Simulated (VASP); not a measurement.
Wanted: the native input for a VASP 6.6.1 run.

| Item | Value |
| --- | --- |
| Task | single point |
| Functional | PBE |
| Potentials or basis | VASP PAW PBE potentials, release 64 (Ti_sv, Ru_pv) |
| Cutoff | 500 eV |
| k mesh | 6 × 6 × 2 |
| Occupations | gaussian, width 0.1 eV |
| Spin | no spin polarisation |
| Dipole correction | no |
| Further INCAR settings | ALGO = Normal; EDIFF = 1e-06; NBANDS = 42 |

The structure of TiRu4 lies in POSCAR:

```
TiRu4
1.0
    2.7656591519      0.0000000000      0.0000000000
   -1.3828295760      2.3951310838      0.0000000000
    0.0000000000      0.0000000000     10.7743320966
Ti Ru
1 4
Direct
    0.0000000000      0.0000000000      0.0000000000
    0.6666666667      0.3333333333      0.4044005530
    0.3333333333      0.6666666667      0.5955994470
    0.6666666667      0.3333333333      0.7954596666
    0.3333333333      0.6666666667      0.2045403334
```

The input as run:

INCAR

```
  PREC = Accurate
  ENCUT = 500
  EDIFF = 1E-6
  ISMEAR = 0
  SIGMA = 0.1
  LREAL = False
  LASPH = True
  NELM = 120
  ALGO = Normal
  ISIF = 2
  LWAVE = False
  LCHARG = True
  GGA = PE
  LELF = True
  LVHAR = True
  NBANDS = 42
  GGA_COMPAT = False
```

KPOINTS

```
regular mesh
0
Gamma
  6 6 2
```

Potentials or basis: VASP PAW PBE potentials, release 64 (Ti_sv, Ru_pv).

Launch:

```bash
$ cat potpaw_PBE.64/Ti_sv/POTCAR potpaw_PBE.64/Ru_pv/POTCAR > POTCAR
$ mpirun -np 1 vasp_std > vasp.out
```

It gave:

| Property | Result |
| --- | --- |
| Pressure | 0.3 GPa |
| Largest force | 0.116 eV/Å |
| Band gap on the k mesh | zero (bands 34 and 35 overlap by 2.07 eV) |

Caveat: the k points lie up to 0.44 Å⁻¹ apart, too coarse for converged energies and pressures of a metal.

Wall time 110 s on 1 thread of Intel(R) Xeon(R) Processor (Emerald Rapids), on a shared host, peak memory 0.19 GiB.
